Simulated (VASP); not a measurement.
NdAl2S:

```
CELL_PARAMETERS angstrom
4.04788 0.00000 0.00000
0.00000 4.04788 0.00000
0.00000 0.00000 5.15953
ATOMIC_POSITIONS crystal
Nd 0.00000 0.00000 0.00000
Al 0.50000 0.00000 0.50000
Al 0.00000 0.50000 0.50000
S 0.50000 0.50000 0.00000
```

The cell was built from a structure type or drawn by symmetry, and may not be a known phase.

- Program: VASP 6.6.1
- Task: relaxation of cell and atoms
- Functional: PBE
- Potentials or basis: VASP PAW PBE potentials, release 64 (Nd_3, Al, S), 4f in core
- Cutoff: 500 eV
- k mesh: 12 × 12 × 10
- Occupations: gaussian, width 0.1 eV
- Spin: no spin polarisation

At the start: pressure 0.3 GPa; volume 21.14 Å³/atom.

Where does the relaxation end?

Over 9 steps the energy falls by 32.5 meV/atom and the volume is 22.79 Å³/atom (+7.8 %); space group P4/mmm (No. 123, to 0.1 Å) before and after.

Step by step:
```csv
step,energy change (eV),largest force (eV/Å),pressure (GPa),volume (Å³)
1,0.0000,0.0000,0.28,84.54
2,-0.0087,0.0000,0.22,84.99
3,-0.0403,0.0000,0.08,86.31
4,-0.1040,0.0000,0.22,88.79
5,-0.0659,0.0000,1.84,93.13
6,-0.1286,0.0000,0.55,90.54
7,-0.1288,0.0000,0.51,90.39
8,-0.1100,0.0000,-1.97,94.54
9,-0.1300,0.0000,0.00,91.18
```

Final structure:
```cif
data_structure
_symmetry_space_group_name_H-M 'P 1'
_symmetry_Int_Tables_number 1
_cell_length_a 3.9379
_cell_length_b 3.9379
_cell_length_c 5.8797
_cell_angle_alpha 90.000
_cell_angle_beta 90.000
_cell_angle_gamma 90.000
_cell_volume 91.18
loop_
_atom_site_label
_atom_site_type_symbol
_atom_site_fract_x
_atom_site_fract_y
_atom_site_fract_z
_atom_site_occupancy
Nd1 Nd 0.00000 0.00000 0.00000 1
Al1 Al 0.50000 0.00000 0.50000 1
Al2 Al 0.00000 0.50000 0.50000 1
S1 S 0.50000 0.50000 0.00000 1
```

Caveat: the run has no spin polarisation.

Time and hardware: the PBE cell relaxation behind this (4 atoms in its input) took 12 min on one MPI rank of AMD EPYC 9R45 (Zen 5). The command was `mpirun -np 1 vasp_std > vasp.out`. The host was shared with other jobs.
